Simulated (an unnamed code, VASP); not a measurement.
**SnP5: VASP beside the unnamed code**

```
Sn P
1.0
     4.88748    0.00000    0.00000
    -2.44374    4.23268    0.00000
     0.00000    0.00000    7.85405
Sn P
1 5
Direct
  0.00000 0.00000 0.50000
  0.50000 0.00000 0.00000
  0.00000 0.50000 0.00000
  0.50000 0.50000 0.00000
  0.00000 0.00000 0.14253
  0.00000 0.00000 0.85747
```

Alike in both runs: functional PBE; k mesh 12 × 12 × 6; occupations gaussian, width 0.1 eV; no spin polarisation.

The unnamed code relaxed the structure, and its values are those at the end. VASP's run is a single point on that final structure, the one shown.

|  | VASP | unnamed code |
| --- | --- | --- |
| version | VASP 6.6.1 | unnamed code |
| potentials or method | VASP PAW PBE potentials, release 64 (Sn_d, P) | scalar-relativistic, plane waves, PAW |
| plane-wave cutoff (eV) | 500 | 420 |
| valence electrons in the cell | 39 | 39 |

The unnamed code gave:

| Item | Value |
| --- | --- |
| gap on the k mesh at the Fermi level (eV) | none |
| pressure (GPa) | 0.0 |
| rms of the force components (eV/Å) | 0.002 |

Task: What did VASP give for the same quantities?

Result: gap on the k mesh at the Fermi level (eV): none; pressure (GPa): -0.2; rms of the force components (eV/Å): 0.019.

A gap of «none» marks a metal or a gap that the smearing closes.

Time and hardware:

- unnamed code: 163 s of wall time on 1 thread of an Intel Xeon at 2.5 GHz (Skylake/Cascade Lake), started by `dft run input.yaml --threads 1 --pin off --max-ram 2560MiB --backend cpu --events-out ev --progress --plain --runs-dir out`.

Each run was timed once on a host shared with other jobs, which can slow it. The unnamed code's time covers its whole relaxation, of 5 steps. The unnamed code was a development build.
